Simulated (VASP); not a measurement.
BaF2: single point with PBE

The system is BaF2.

```
Ba F
1.0
     0.00000    2.87530    2.87530
     2.87530    0.00000    2.87530
     2.87530    2.87530    0.00000
Ba F
1 2
Direct
  0.00000 0.00000 0.00000
  0.25000 0.25000 0.25000
  0.75000 0.75000 0.75000
```

This cell differs from its parent crystal: Ca replaced by Ba, lengths x 1.081, strained.

```json
{
  "Program": "VASP 6.6.1",
  "Task": "single point",
  "Functional": "PBE",
  "Potentials or basis": "VASP PAW PBE potentials, release 64 (Ba_sv, F_h)",
  "Cutoff": "1350 eV",
  "k mesh": "8 × 8 × 8",
  "Occupations": "gaussian, width 0.02 eV",
  "Spin": "no spin polarisation"
}
```

```json
{
 "Pressure": "26.9 GPa",
 "Band gap on the k mesh": "7.49 eV (least direct gap 7.61 eV)"
}
```

Levels at points of the mesh, in eV from the valence-band top:
| k point | band 9 | band 10 | band 11 | band 12 | band 13 | band 14 | band 15 | band 16 |
| --- | --- | --- | --- | --- | --- | --- | --- | --- |
| (0.00, 0.00, 0.00) | -2.44 | -0.31 | -0.31 | -0.31 | 7.69 | 9.84 | 9.84 | 13.22 |
| (0.50, 0.00, 0.00) | -1.07 | -0.39 | -0.19 | -0.19 | 9.95 | 9.95 | 10.45 | 10.52 |
| (0.50, 0.50, 0.00) | -0.84 | -0.52 | -0.13 | -0.13 | 7.49 | 10.09 | 11.94 | 13.74 |

Wall time 97 s on 1 thread of AMD EPYC 7R13 Processor (Zen 3), with other jobs on the host, peak memory 0.37 GiB.

Caveat: the cell differs from its parent crystal (Ca replaced by Ba, lengths x 1.081, strained); the cell stands under pressure; spin-orbit coupling is left out, which moves the levels of the heavy elements. A k mesh can miss the band edges.
